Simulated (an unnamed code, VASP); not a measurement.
**Mg in VASP and in the unnamed code**

The input INCAR:

```
PREC = Accurate
ENCUT = 520
EDIFF = 1E-7
ISMEAR = -1
SIGMA = 0.05
LREAL = False
LASPH = True
NELM = 100
ALGO = Normal
ISIF = 2
LWAVE = False
LCHARG = False
GGA = PE
NBANDS = 10
```

File KPOINTS:

```
regular mesh
0
Gamma
  10 10 10
```

Contents of POSCAR:

```
Mg
1.0
    1.6239315450      0.9375773147      7.8508936534
   -1.6239315450      0.9375773147      7.8508936534
    0.0000000000     -1.8751546293      7.8508936534
Mg
3
Direct
    0.7780644100      0.7780644100      0.7780644100
    0.2219355900      0.2219355900      0.2219355900
    0.0000000000      0.0000000000      0.0000000000
```

input.yaml

```yaml
crystal:
  lattice:
    - [1.623931545, 0.9375773147, 7.8508936534]
    - [-1.623931545, 0.9375773147, 7.8508936534]
    - [0.0, -1.8751546293, 7.8508936534]
  atoms:
    - { symbol: Mg, position: [0.77806441, 0.77806441, 0.77806441] }
    - { symbol: Mg, position: [0.22193559, 0.22193559, 0.22193559] }
    - { symbol: Mg, position: [0.0, 0.0, 0.0] }
hamiltonian:
  xc: pbe
  pseudopotentials: { kind: paw }
kpoints:
  mp_grid: { grid: [10, 10, 10] }
scf:
  occupations: { method: fermi_dirac, width: 0.05 }
output:
  forces: true
  stress: true
  eigenvalues: true
```

Alike in both runs: task single point; functional PBE; k mesh 10 × 10 × 10; occupations fermi-dirac, width 0.05 eV; no spin polarisation.

|  | VASP | unnamed code |
| --- | --- | --- |
| version | VASP 6.6.1 | unnamed code |
| potentials or method | VASP PAW PBE potentials, release 64 (Mg) | unnamed-code PAW |
| plane-wave cutoff (eV) | 520 | 420 |
| valence electrons in the cell | 6 | 30 |

VASP gave:

* gap on the k mesh at the Fermi level (eV): none
* pressure (GPa): -1.4
* traceless stress, the component that is largest in VASP (GPa): 0.85
* rms of the force components (eV/Å): 0.007

Task: Estimate the unnamed code's values.

Result: gap on the k mesh at the Fermi level (eV): none; pressure (GPa): -1.2; traceless stress, the component that is largest in VASP (GPa): 0.86; rms of the force components (eV/Å): 0.007.

Atom by atom the forces differ by 0.000 eV/Å (rms over components). A gap of «none» marks a metal or a gap that the smearing closes. With one functional, cell and mesh, what is left measures potentials, basis and numerics. VASP's potentials hold 6 valence electrons a cell and the unnamed code's 30, so a difference there can come from the potentials and not from the codes.

How long it took:

- unnamed code: 3.1 s of wall time on 2 threads of an Arm Neoverse V1, started by `dft run input.yaml --threads 2 --pin off --max-ram 5120MiB --backend cpu --events-out ev --progress --plain --runs-dir out`.

Each time is that of a single run on a host shared with other jobs, which can slow it. A time includes anything else that the run computed. The unnamed code was a development build.
